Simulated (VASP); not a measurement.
# SiC (P6_3mc) in VASP: further runs

The runs below take SiC through elastic constants, with PBEsol.

All numbers are computed with VASP 6.6.1; they aren't measurements. Logs are shortened: lines on timing, memory, paths and dates and some standing lists are left out, and cuts for length are marked.

## Step 1: The cell of the first run

The structure is hexagonal, space group P6_3mc (No. 186). Conventional cell: a = 3.034 Å, b = 3.034 Å, c = 4.977 Å, α = 90.00°, β = 90.00°, γ = 120.00°. Within 2.5 Å of Si (site symmetry 3m) lie 4 C at 1.86 to 1.87 Å. C (site symmetry 3m) has 4 Si at 1.86 to 1.87 Å within 2.5 Å.

## Step 2: Elastic constants, PBEsol

File INCAR:

```
SYSTEM = SiC
PREC = Accurate
ENCUT = 600
EDIFF = 1E-8
ISMEAR = 0
SIGMA = 0.01
LREAL = .False.
LASPH = .True.
NELM = 60
ALGO = Normal
ISIF = 3
LWAVE = .False.
LCHARG = .True.
GGA = PS
NBANDS = 16
IBRION = 6
NFREE = 2
POTIM = 0.015
NSW = 1
```

File KPOINTS:

```
Automatic mesh
0
Gamma
  8 8 6
  0 0 0
```

File POSCAR:

```
SiC
1.0
    3.0341540982      0.0000000000      0.0000000000
   -1.5170770491      2.6276545281      0.0000000000
    0.0000000000      0.0000000000      4.9769982970
Si C
2 2
Direct
    0.3333333333      0.6666666667      0.0045992688
    0.6666666667      0.3333333333      0.5045992688
    0.3333333333      0.6666666667      0.3804007312
    0.6666666667      0.3333333333      0.8804007312
```

Potentials or basis: VASP PAW PBE potentials, release 64 (Si, C).

Launch:

```
$ cat potpaw_PBE.64/Si/POTCAR potpaw_PBE.64/C/POTCAR > POTCAR
$ mpirun -np 1 vasp_std > vasp.out
```

OUTCAR:

```text
SYSTEM = SiC
   PREC = Accurate
   ENCUT = 600
   EDIFF = 1E-8
   ISMEAR = 0
   LREAL = .False.
   LASPH = .True.
   NELM = 60
   ISIF = 3
   GGA = PS
   IBRION = 6
   NFREE = 2
   POTIM = 0.015
   NSW = 1

 ion  position               nearest neighbor table
   1  0.333  0.667  0.005-   4 1.86   4 1.86   4 1.86   3 1.87   2 3.04   2 3.04   2 3.04   2 3.04
                             2 3.04   2 3.04
   2  0.667  0.333  0.505-   3 1.86   3 1.86   3 1.86   4 1.87   1 3.04   1 3.04   1 3.04   1 3.04
                             1 3.04   1 3.04
   3  0.333  0.667  0.380-   2 1.86   2 1.86   2 1.86   1 1.87
   4  0.667  0.333  0.880-   1 1.86   1 1.86   1 1.86   2 1.87

  LATTYP: Found a hexagonal cell.
 ALAT       =     3.0341540982
 C/A-ratio  =     1.6403248273

  Lattice vectors:

 A1 = (   3.0341540982,   0.0000000000,   0.0000000000)
 A2 = (  -1.5170770491,   2.6276545281,   0.0000000000)
 A3 = (   0.0000000000,   0.0000000000,   4.9769982970)

Analysis of symmetry for initial positions (statically):
=====================================================================
 Subroutine PRICEL returns:
 Original cell was already a primitive cell.

 Routine SETGRP: Setting up the symmetry group for a
 hexagonal supercell.

 Subroutine GETGRP returns: Found 12 space group operations
 (whereof  6 operations were pure point group operations)
 out of a pool of 24 trial point group operations.

The static configuration has the point symmetry C_3v.
 The point group associated with its full space group is C_6v.

Analysis of symmetry for dynamics (positions and initial velocities):
=====================================================================
 Subroutine PRICEL returns:
 Original cell was already a primitive cell.

 Routine SETGRP: Setting up the symmetry group for a
 hexagonal supercell.

[... 811 lines left out ...]
      6       5.9038      2.00000
[... 8 lines left out ...]
     15      20.6968      0.00000
     16      21.0210      0.00000

 [... further k-points ...]

------------------------ aborting loop because EDIFF is reached ----------------------------------------

  FORCE on cell =-STRESS in cart. coord.  units (eV):
  Direction    XX          YY          ZZ          XY          YZ          ZX
  --------------------------------------------------------------------------------------
  -------------------------------------------------------------------------------------
  Total        2.4389312      2.4389312      2.7424740     -0.0000000      0.0000000      0.0000000
  in kB       98.4774368     98.4774368    110.7336737     -0.0000000      0.0000000      0.0000000
  external PRESSURE =     102.5628491 kB  Pullay stress =       0.0000000 kB
[... 19 lines left out ...]
  FREE ENERGIE OF THE ION-ELECTRON SYSTEM (eV)
  ---------------------------------------------------
  free  energy   TOTEN  =       -31.7653477808 eV

  energy  without entropy=      -31.7653477808  energy(sigma->0) =      -31.76534778

 INTERNAL STRAIN TENSORS FROM STRAINED CELLS
 ============================================

 INTERNAL STRAIN TENSOR FOR ION    1 for displacements in x,y,z  (eV/Angst):
          X           Y           Z          XY          YZ          ZX
  --------------------------------------------------------------------------------
  x     0.00000     0.00000    -0.00000   -10.09820     0.00000    -7.36860
  y   -10.12341    10.14304     0.00000    -0.00002    -7.36111    -0.00005
  z    -6.62166    -6.62868    12.84814     0.00020    -0.00380    -0.00005

 INTERNAL STRAIN TENSORS FROM DISPLACED ATOMS
 ============================================

 INTERNAL STRAIN TENSOR FOR ION    1 for displacements in x,y,z  (eV/Angst):
          X           Y           Z          XY          YZ          ZX
  --------------------------------------------------------------------------------
  x     0.00000     0.00000    -0.00000   -10.10439     0.00000    -7.36751
  y   -10.10439    10.10439     0.00000    -0.00000    -7.36751     0.00000
  z    -6.60170    -6.60170    12.78413     0.00000     0.00000     0.00000

 INTERNAL STRAIN TENSOR FOR ION    4 for displacements in x,y,z  (eV/Angst):
          X           Y           Z          XY          YZ          ZX
  --------------------------------------------------------------------------------
  x     0.00000     0.00000    -0.00000    11.83378     0.00000     7.36830
  y    11.83378   -11.83378     0.00000     0.00000     7.36830     0.00000
  z     6.60370     6.60370   -12.78739     0.00000     0.00000     0.00000

 Eigenvectors and eigenvalues of the dynamical matrix
 ----------------------------------------------------

   1 f  =   26.026175 THz   163.527279 2PiTHz  868.139746 cm-1   107.635562 meV
             X         Y         Z           dx          dy          dz
     -0.000000  1.751770  0.022891    -0.000000   -0.000000    0.034620
      1.517077  0.875885  2.511390    -0.000000   -0.000000   -0.034620
     -0.000000  1.751770  1.893254     0.000000    0.000000   -0.706259
      1.517077  0.875885  4.381753     0.000000    0.000000    0.706259
[... 71 lines left out ...]
  12 f/i=    0.000644 THz     0.004046 2PiTHz    0.021478 cm-1     0.002663 meV
             X         Y         Z           dx          dy          dz
     -0.000000  1.751770  0.022891    -0.038302    0.590545   -0.000000
      1.517077  0.875885  2.511390    -0.038302    0.590545   -0.000000
     -0.000000  1.751770  1.893254    -0.025050    0.386215   -0.000000
      1.517077  0.875885  4.381753    -0.025050    0.386215   -0.000000

--------------------------------------------------------------------------------------------------------

 ELASTIC MODULI CONTR FROM IONIC RELAXATION (kBar)
 Direction    XX          YY          ZZ          XY          YZ          ZX
 --------------------------------------------------------------------------------
 XX        -708.4270    351.8808    345.2160      0.0000      0.0000     -0.0000
 YY         351.8808   -708.4270    345.2160     -0.0000     -0.0000      0.0000
 ZZ         345.2160    345.2160   -668.4916     -0.0000     -0.0000     -0.0000
 XY           0.0000     -0.0000     -0.0000   -530.1539     -0.0000      0.0000
 YZ          -0.0000     -0.0000     -0.0000     -0.0000   -206.0674      0.0000
 ZX          -0.0000      0.0000     -0.0000      0.0000      0.0000   -206.0674
 --------------------------------------------------------------------------------

 TOTAL ELASTIC MODULI (kBar)
 Direction    XX          YY          ZZ          XY          YZ          ZX
 --------------------------------------------------------------------------------
 XX        5440.1662   1367.2946    748.4614      0.0000      0.0000     -0.0000
 YY        1367.2946   5440.1662    748.4614     -0.0000     -0.0000      0.0000
 ZZ         748.4614    748.4614   5917.6729     -0.0000     -0.0000     -0.0000
 XY           0.0000     -0.0000     -0.0000   2036.4358     -0.0000      0.0000
 YZ          -0.0000     -0.0000     -0.0000     -0.0000   1526.7705      0.0000
 ZX          -0.0000      0.0000     -0.0000      0.0000      0.0000   1526.7705
 --------------------------------------------------------------------------------
```

Run time: 8.9 min. Hardware: 1 thread of Intel Xeon Platinum 8488C (Sapphire Rapids), shared host; peak memory 0.34 GiB.

What came out:

```yaml
Voigt_bulk_modulus: 261 GPa
Highest_phonon_frequency_at_Γ_LO-TO_splitting_left_out: 868 cm⁻¹
```

Phonon frequencies in cm⁻¹ (negative: imaginary):
```tsv
q point	frequencies
(0.000, 0.000, 0.000)	0 0 0 251 251 612 799 801 801 829 829 868
```

Elastic tensor in Voigt notation (GPa, in the Cartesian axes of the cell as first typed):
```
554 147  85   0   0   0
147 554  85   0   0   0
 85  85 602   0   0   0
  0   0   0 153   0   0
  0   0   0   0 153   0
  0   0   0   0   0 204
```

Clamped-ion elastic tensor (GPa):
```
625 112  51   0   0   0
112 625  51   0   0   0
 51  51 669   0   0   0
  0   0   0 173   0   0
  0   0   0   0 173   0
  0   0   0   0   0 257
```

Pressure term: the cell is under a pressure of 10.2 GPa, the mean of the first three numbers on OUTCAR's first "in kB" line. That line isn't among those quoted here. VASP's IBRION = 6 tables leave the pressure out of the nine constants of the upper-left block (C11, C12, …, C33). This is a convention, and it matters only for a stressed cell: the moduli and the test of stability need the slopes of stress against strain, which include it. So 10.2 GPa was added to those nine, and the others, such as C44, are unchanged. That makes C11 554 GPa in place of 544, and the Voigt bulk modulus 261 GPa in place of 250. The table in the OUTCAR excerpt is as VASP printed it.

Caveat: the cell is under stress, which shifts elastic constants; the PAW data sets were made with another functional, which shifts forces and pressure a little.

## Step 3: Elastic constants, PBEsol

This run uses another cell than the first one, of 10.34 Å³/atom.

File INCAR:

```
PREC = Accurate
ENCUT = 600
EDIFF = 1E-8
ISMEAR = 0
SIGMA = 0.01
LREAL = False
LASPH = True
NELM = 80
ALGO = Normal
ISIF = 3
LWAVE = False
LCHARG = False
GGA = PS
NBANDS = 16
IBRION = 6
NFREE = 2
POTIM = 0.015
NSW = 1
```

File KPOINTS:

```
Automatic mesh
0
Gamma
  8 8 6
```

File POSCAR:

```
SiC
1.0
    3.0757719584      0.0000000000      0.0000000000
   -1.5378859792      2.6636966523      0.0000000000
    0.0000000000      0.0000000000      5.0475313051
Si C
2 2
Direct
    0.3333333333      0.6666666667      0.0045931155
    0.6666666667      0.3333333333      0.5045931155
    0.3333333333      0.6666666667      0.3804068845
    0.6666666667      0.3333333333      0.8804068845
```

Potentials or basis: VASP PAW PBE potentials, release 64 (Si, C).

Launch:

```
$ cat potpaw_PBE.64/Si/POTCAR potpaw_PBE.64/C/POTCAR > POTCAR
$ mpirun -np 1 vasp_std > vasp.out
```

It took 14 min on 1 thread of Intel Xeon Platinum 8488C (Sapphire Rapids), shared host; peak memory 0.37 GiB.

It converged, with:

| Item | Value |
| --- | --- |
| Voigt bulk modulus | 223 GPa |
| Highest phonon frequency at Γ, LO-TO splitting left out | 827 cm⁻¹ |

Phonon frequencies in cm⁻¹ (negative: imaginary):
```tsv
q point	frequencies
(0.000, 0.000, 0.000)	0 0 0 253 253 591 759 759 762 791 791 827
```

Elastic tensor in Voigt notation (GPa, in the Cartesian axes of the cell as first typed):
```
505 111  57   0   0   0
111 505  57   0   0   0
 57  57 547   0   0   0
  0   0   0 150   0   0
  0   0   0   0 150   0
  0   0   0   0   0 197
```

Clamped-ion elastic tensor (GPa):
```
555  85  34   0   0   0
 85 555  34   0   0   0
 34  34 590   0   0   0
  0   0   0 164   0   0
  0   0   0   0 164   0
  0   0   0   0   0 235
```

Pressure term: here the cell is under a pressure of 0.26 GPa, so 0.26 GPa was added to the nine constants of the upper-left block (C11, C12, …, C33). That makes C11 505 GPa in place of 504.

Caveat: the PAW data sets were made with another functional, which shifts forces and pressure a little.
